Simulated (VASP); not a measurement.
# CoSi (P2_13) in VASP: single point with PBE

Aim: the single point of CoSi with PBE.

All numbers are computed with VASP 6.6.1; they aren't measurements. Logs are shortened: lines on timing, memory, paths and dates and some standing lists are left out, and cuts for length are marked.

## 1. The cell of the first run

It takes space group P2_13 (No. 198, cubic). Conventional cell: a = 4.438 Å, b = 4.438 Å, c = 4.438 Å, α = 90.00°, β = 90.00°, γ = 90.00°. Co (site symmetry 3) has 7 Si at 2.28 to 2.47 Å and 6 Co at 2.72 Å within 3.0 Å. Within 3.0 Å of Si (site symmetry 3) lie 7 Co at 2.28 to 2.47 Å and 6 Si at 2.75 Å.

## 2. Single point, PBE

Input file INCAR:

```
PREC = Accurate
ENCUT = 600
EDIFF = 1E-6
ISMEAR = 0
SIGMA = 0.05
LREAL = False
LASPH = True
NELM = 120
ALGO = Normal
ISIF = 2
LWAVE = False
LCHARG = False
GGA = PE
NBANDS = 36
GGA_COMPAT = False
```

Input file KPOINTS:

```
Automatic mesh
0
Gamma
  10 10 10
```

Input file POSCAR:

```
CoSi
1.0
    4.4380000000      0.0000000000      0.0000000000
    0.0000000000      4.4380000000      0.0000000000
    0.0000000000      0.0000000000      4.4380000000
Co Si
4 4
Direct
    0.1400000000      0.1400000000      0.1400000000
    0.3600000000      0.8600000000      0.6400000000
    0.6400000000      0.3600000000      0.8600000000
    0.8600000000      0.6400000000      0.3600000000
    0.8430000000      0.8430000000      0.8430000000
    0.6570000000      0.1570000000      0.3430000000
    0.3430000000      0.6570000000      0.1570000000
    0.1570000000      0.3430000000      0.6570000000
```

Potentials or basis: VASP PAW PBE potentials, release 64 (Co, Si).

Launch:

```console
cat potpaw_PBE.64/Co/POTCAR potpaw_PBE.64/Si/POTCAR > POTCAR
mpirun -np 1 vasp_std > vasp.out
```

OUTCAR:

```text
PREC = Accurate
   ENCUT = 600
   EDIFF = 1E-6
   ISMEAR = 0
   LREAL = False
   LASPH = True
   NELM = 120
   ISIF = 2
   GGA = PE

 ion  position               nearest neighbor table
   1  0.140  0.140  0.140-   5 2.28   6 2.33   7 2.33   8 2.33   7 2.47   8 2.47   6 2.47   2 2.72
                             4 2.72   2 2.72   4 2.72   3 2.72   3 2.72
   2  0.360  0.860  0.640-   6 2.28   5 2.33   7 2.33   8 2.33   7 2.47   8 2.47   5 2.47   1 2.72
                             3 2.72   1 2.72   3 2.72   4 2.72   4 2.72
   3  0.640  0.360  0.860-   7 2.28   6 2.33   5 2.33   8 2.33   8 2.47   6 2.47   5 2.47   4 2.72
                             2 2.72   2 2.72   4 2.72   1 2.72   1 2.72
   4  0.860  0.640  0.360-   8 2.28   6 2.33   7 2.33   5 2.33   6 2.47   5 2.47   7 2.47   3 2.72
                             1 2.72   1 2.72   3 2.72   2 2.72   2 2.72
   5  0.843  0.843  0.843-   1 2.28   2 2.33   3 2.33   4 2.33   3 2.47   4 2.47   2 2.47   6 2.75
                             7 2.75   8 2.75   6 2.75   8 2.75   7 2.75
   6  0.657  0.157  0.343-   2 2.28   1 2.33   3 2.33   4 2.33   3 2.47   4 2.47   1 2.47   8 2.75
                             5 2.75   5 2.75   7 2.75   7 2.75   8 2.75
   7  0.343  0.657  0.157-   3 2.28   2 2.33   1 2.33   4 2.33   4 2.47   2 2.47   1 2.47   8 2.75
                             5 2.75   8 2.75   6 2.75   6 2.75   5 2.75
   8  0.157  0.343  0.657-   4 2.28   2 2.33   3 2.33   1 2.33   2 2.47   1 2.47   3 2.47   7 2.75
                             5 2.75   7 2.75   5 2.75   6 2.75   6 2.75

  LATTYP: Found a simple cubic cell.
 ALAT       =     4.4380000000

  Lattice vectors:

 A1 = (   4.4380000000,   0.0000000000,   0.0000000000)
 A2 = (   0.0000000000,   4.4380000000,   0.0000000000)
 A3 = (   0.0000000000,   0.0000000000,   4.4380000000)

Analysis of symmetry for initial positions (statically):
=====================================================================
 Subroutine PRICEL returns:
 Original cell was already a primitive cell.

 Routine SETGRP: Setting up the symmetry group for a
 simple cubic supercell.

 Subroutine GETGRP returns: Found 12 space group operations
 (whereof  3 operations were pure point group operations)
 out of a pool of 48 trial point group operations.

The static configuration has the point symmetry C_3 .
 The point group associated with its full space group is T   .

Analysis of symmetry for dynamics (positions and initial velocities):
=====================================================================
 Subroutine PRICEL returns:
 Original cell was already a primitive cell.

 Routine SETGRP: Setting up the symmetry group for a
 simple cubic supercell.

 Subroutine GETGRP returns: Found 12 space group operations
 (whereof  3 operations were pure point group operations)
 out of a pool of 48 trial point group operations.

The dynamic configuration has the point symmetry C_3 .
 The point group associated with its full space group is T   .

 Subroutine INISYM returns: Found 12 space group operations
 (whereof  3 operations are pure point group operations),
 and found     1 'primitive' translations

----------------------------------------------------------------------------------------

                                     Primitive cell

  volume of cell :      87.4102

  direct lattice vectors                    reciprocal lattice vectors
     4.438000000  0.000000000  0.000000000     0.225326724  0.000000000  0.000000000
     0.000000000  4.438000000  0.000000000     0.000000000  0.225326724  0.000000000
     0.000000000  0.000000000  4.438000000     0.000000000  0.000000000  0.225326724

  length of vectors
     4.438000000  4.438000000  4.438000000     0.225326724  0.225326724  0.225326724

  position of ions in fractional coordinates (direct lattice)
     0.140000000  0.140000000  0.140000000
     0.360000000  0.860000000  0.640000000
     0.640000000  0.360000000  0.860000000
     0.860000000  0.640000000  0.360000000
     0.843000000  0.843000000  0.843000000
     0.657000000  0.157000000  0.343000000
     0.343000000  0.657000000  0.157000000
     0.157000000  0.343000000  0.657000000

  ion indices of the primitive-cell ions
   primitive index   ion index
                 1           1
                 2           2
                 3           3
                 4           4
                 5           5
                 6           6
                 7           7
                 8           8

----------------------------------------------------------------------------------------

 KPOINTS: Automatic mesh

Automatic generation of k-mesh.
 Grid dimensions read from file:
 generate k-points for:   10   10   10

 Generating k-lattice:

  Cartesian coordinates                     Fractional coordinates (reciprocal lattice)
     0.022532672  0.000000000  0.000000000     0.100000000  0.000000000  0.000000000
     0.000000000  0.022532672  0.000000000     0.000000000  0.100000000  0.000000000
     0.000000000  0.000000000  0.022532672     0.000000000  0.000000000  0.100000000

  Length of vectors
     0.022532672  0.022532672  0.022532672

  Shift w.r.t. Gamma in fractional coordinates (k-lattice)
     0.000000000  0.000000000  0.000000000

 Subroutine IBZKPT returns following result:
 ===========================================

 Found     76 irreducible k-points:

 Following reciprocal coordinates:
            Coordinates               Weight
  0.000000  0.000000  0.000000      1.000000
  0.100000  0.000000  0.000000      6.000000
  0.200000  0.000000  0.000000      6.000000
  0.300000  0.000000  0.000000      6.000000
  0.400000  0.000000  0.000000      6.000000
  0.500000  0.000000  0.000000      3.000000
[... 16 lines left out ...]
  0.300000  0.300000  0.000000     12.000000
  0.400000  0.300000  0.000000     12.000000
 [... further k-points ...]
   k-points           NKPTS =     76   k-points in BZ     NKDIM =     76   number of bands    NBANDS=     36
   number of dos      NEDOS =    301   number of ions     NIONS =      8
   total plane-waves  NPLWV =  46656
   dimension x,y,z NGX =    36 NGY =   36 NGZ =   36
   dimension x,y,z NGXF=    72 NGYF=   72 NGZF=   72
   ions per type =               4   4
   NGX,Y,Z   is equivalent  to a cutoff of  13.49, 13.49, 13.49 a.u.
   NGXF,Y,Z  is equivalent  to a cutoff of  26.97, 26.97, 26.97 a.u.
 SYSTEM =  unknown system
   PREC   = accura    normal or accurate (medium, high low for compatibility)
   ISTART =      0    job   : 0-new  1-cont  2-samecut
   ICHARG =      2    charge: 1-file 2-atom 10-const
   ISPIN  =      1    spin polarized calculation?
   LNONCOLLINEAR =      F non collinear calculations
   LSORBIT =      F    spin-orbit coupling
   LASPH  =      T    aspherical Exc in radial PAW
   ENCUT  =  600.0 eV  44.10 Ry    6.64 a.u.   8.86  8.86  8.86*2*pi/ulx,y,z
   NELM   =    120;   NELMIN=  2; NELMDL= -5     # of ELM steps
   EDIFF  = 0.1E-05   stopping-criterion for ELM
   LREAL  =      F    real-space projection
   EDIFFG = 0.1E-04   stopping-criterion for IOM
   NSW    =      0    number of steps for IOM
   IBRION =     -1    ionic relax: 0-MD 1-quasi-New 2-CG
   NFREE  =      0    steps in history (QN), initial steepest desc. (CG)
   ISIF   =      2    stress and relaxation
   ISYM   =      2    0-nonsym 1-usesym 2-fastsym
   POTIM  = 0.5000    time-step for ionic-motion
   TEBEG  =    0.0;   TEEND  =   0.0 temperature during run
   PSTRESS=    0.0 pullay stress
   NELECT =      52.0000    total number of electrons
   NUPDOWN=      -1.0000    fix difference up-down
   EMIN   =  10.00;   EMAX   =-10.00  energy-range for DOS
   EFERMI =   0.00;   METHOD = LEGACY
   ISMEAR =     0;   SIGMA  =   0.05  broadening in eV -4-tet -1-fermi 0-gaus
   EFERMI_NEDOS =   21; number of points for ismear=-14 and -15
   IALGO  =     38    algorithm
   IMIX   =      4    mixing-type and parameters
     AMIX     =   0.40;   BMIX     =  1.00
     AMIX_MAG =   1.60;   BMIX_MAG =  1.00
  volume/ion in A,a.u.               =      10.93        73.73
  Fermi-wavevector in a.u.,A,eV,Ry     =   1.376856  2.601881 25.793021  1.895734
  Thomas-Fermi vector in A             =   2.502063
   LORBIT       =      0    0 simple, 1 ext, 2 COOP (PROOUT), +10 PAW based schemes
   GGA     = PE    functional components
   LHFCALC =     F    Hartree Fock is set to
   AEXX    =    0.0000 exact exchange contribution
   IVDW    =     0    specifies the selected vdW correction
   LEPSILON=     F    determine dielectric tensor
   LRPA    =     F    only Hartree local field effects (RPA)
 non-spin polarized calculation
 Gauss-broadening in eV      SIGMA  =   0.05
  energy-cutoff  :      600.00
  volume of cell :       87.41
 maximum number of plane-waves:      2968
   NGX = 17   NGY = 17   NGZ = 17

 number of electron      51.9999992 magnetization

 Free energy of the ion-electron system (eV)
  ---------------------------------------------------
  ext. energy  EPLUGINS =         0.00000000
  ---------------------------------------------------
  free energy    TOTEN  =       -54.72607441 eV

  energy without entropy =      -54.72436882  energy(sigma->0) =      -54.72522162

 E-fermi :  12.0442     XC(G=0): -12.8396

 val. band max:       12.0395083610   @ k =   0.0000   0.0000   0.0000
 cond. band min:      12.0447985372   @ k =   0.1000   0.1000   0.1000
 fundamental gap:      0.0052901762
 Fermi energy:        12.0441552684

 k-point     1 :       0.0000    0.0000    0.0000
  band No.  band energies     occupation
      1      -1.5954      2.00000
      2       3.8864      2.00000
      3       3.8864      2.00000
      4       3.8864      2.00000
      5       6.5956      2.00000
      6       6.5956      2.00000
[... 28 lines left out ...]
     35      15.5866      0.00000
     36      17.0042      0.00000

 k-point     2 :       0.1000    0.0000    0.0000
  band No.  band energies     occupation
      1      -1.5211      2.00000
      2       3.2702      2.00000
      3       3.9335      2.00000
      4       4.3576      2.00000
      5       6.2180      2.00000
      6       6.6418      2.00000
[... 28 lines left out ...]
     35      15.8499      0.00000
     36      17.2820      0.00000

 k-point     3 :       0.2000    0.0000    0.0000
  band No.  band energies     occupation
      1      -1.2998      2.00000
      2       2.5169      2.00000
      3       4.0725      2.00000
      4       4.7430      2.00000
      5       6.0033      2.00000
      6       6.7601      2.00000
[... 28 lines left out ...]
     35      16.4597      0.00000
     36      17.3271      0.00000

 k-point     4 :       0.3000    0.0000    0.0000
  band No.  band energies     occupation
      1      -0.9356      2.00000
      2       1.7039      2.00000
      3       4.2958      2.00000
      4       5.0606      2.00000
      5       5.9013      2.00000
      6       6.8577      2.00000
[... 28 lines left out ...]
     35      16.7931      0.00000
     36      17.6144      0.00000

 k-point     5 :       0.4000    0.0000    0.0000
  band No.  band energies     occupation
      1      -0.4364      2.00000
      2       0.9092      2.00000
      3       4.5867      2.00000
      4       5.1423      2.00000
      5       5.9794      2.00000
      6       6.6996      2.00000
[... 655 lines left out ...]
 k-point    22 :      -0.2000    0.5000    0.0000
  band No.  band energies     occupation
      1       0.4495      2.00000
      2       0.4495      2.00000
      3       4.1457      2.00000
      4       4.1457      2.00000
      5       6.2962      2.00000
      6       6.2962      2.00000
[... 28 lines left out ...]
     35      17.5004      0.00000
     36      17.5004      0.00000

 k-point    23 :       0.3000    0.3000    0.0000
  band No.  band energies     occupation
      1      -0.2969      2.00000
      2       1.8645      2.00000
      3       2.9055      2.00000
      4       4.5911      2.00000
      5       6.1590      2.00000
      6       6.3725      2.00000
[... 28 lines left out ...]
     35      16.5492      0.00000
     36      16.8440      0.00000

 k-point    24 :       0.4000    0.3000    0.0000
  band No.  band energies     occupation
      1       0.1813      2.00000
      2       1.3979      2.00000
      3       3.0124      2.00000
      4       4.0109      2.00000
      5       6.4640      2.00000
      6       6.6166      2.00000
[... 28 lines left out ...]
     35      16.4901      0.00000
     36      17.8410      0.00000

 [... further k-points ...]

------------------------ aborting loop because EDIFF is reached ----------------------------------------

  FORCE on cell =-STRESS in cart. coord.  units (eV):
  Direction    XX          YY          ZZ          XY          YZ          ZX
  --------------------------------------------------------------------------------------
  -------------------------------------------------------------------------------------
  Total       -0.2245476     -0.2245476     -0.2245476     -0.0000000      0.0000000      0.0000000
  in kB       -4.1158263     -4.1158263     -4.1158263     -0.0000000      0.0000000      0.0000000
  external PRESSURE =      -4.1158263 kB  Pullay stress =       0.0000000 kB

 VOLUME and BASIS-vectors are now :
 -----------------------------------------------------------------------------
  energy-cutoff  :      600.00
  volume of cell :       87.41
      direct lattice vectors                 reciprocal lattice vectors
     4.438000000  0.000000000  0.000000000     0.225326724  0.000000000  0.000000000
     0.000000000  4.438000000  0.000000000     0.000000000  0.225326724  0.000000000
     0.000000000  0.000000000  4.438000000     0.000000000  0.000000000  0.225326724

 POSITION                                       TOTAL-FORCE (eV/Angst)
 -----------------------------------------------------------------------------------
      0.62132      0.62132      0.62132         0.157056      0.157056      0.157056
      1.59768      3.81668      2.84032        -0.157056     -0.157056      0.157056
      2.84032      1.59768      3.81668         0.157056     -0.157056     -0.157056
      3.81668      2.84032      1.59768        -0.157056      0.157056     -0.157056
      3.74123      3.74123      3.74123        -0.020403     -0.020403     -0.020403
      2.91577      0.69677      1.52223         0.020403      0.020403     -0.020403
      1.52223      2.91577      0.69677        -0.020403      0.020403      0.020403
      0.69677      1.52223      2.91577         0.020403     -0.020403      0.020403
 -----------------------------------------------------------------------------------
    total drift:                               -0.000000      0.000000      0.000000

  FREE ENERGIE OF THE ION-ELECTRON SYSTEM (eV)
  ---------------------------------------------------
  free  energy   TOTEN  =       -54.7260744136 eV

  energy  without entropy=      -54.7243688206  energy(sigma->0) =      -54.72522162
```

Wall time 3.9 min (1 thread of Oxide Virtual Turin-like, shared host); peak memory 0.33 GiB.

Results:

```yaml
Free_energy: -54.7261 eV
Pressure: -0.4 GPa
Largest_force: 0.272 eV/Å
Band_gap_on_the_k_mesh: zero (bands 26 and 27 overlap by 0.20 eV)
```

Forces on the atoms (eV/Å):
```
Co   0.157  0.157  0.157
Co  -0.157 -0.157  0.157
Co   0.157 -0.157 -0.157
Co  -0.157  0.157 -0.157
Si  -0.020 -0.020 -0.020
Si   0.020  0.020 -0.020
Si  -0.020  0.020  0.020
Si   0.020 -0.020  0.020
```

Levels at points of the mesh, in eV from the Fermi level:
```csv
k point,band 24,band 25,band 26,band 27,band 28,band 29
"(0.00, 0.00, 0.00)",-0.76,0.00,0.00,0.00,2.47,2.47
"(0.50, 0.00, 0.00)",-0.66,-0.46,-0.46,1.00,1.00,1.46
"(0.50, 0.50, 0.00)",-1.00,-0.02,-0.02,0.57,0.57,1.99
"(0.50, 0.50, 0.50)",-1.21,-0.20,-0.20,-0.20,-0.20,5.34
```

Spin polarisation is off, so any magnetic state and its effect on volume and gap are missing.
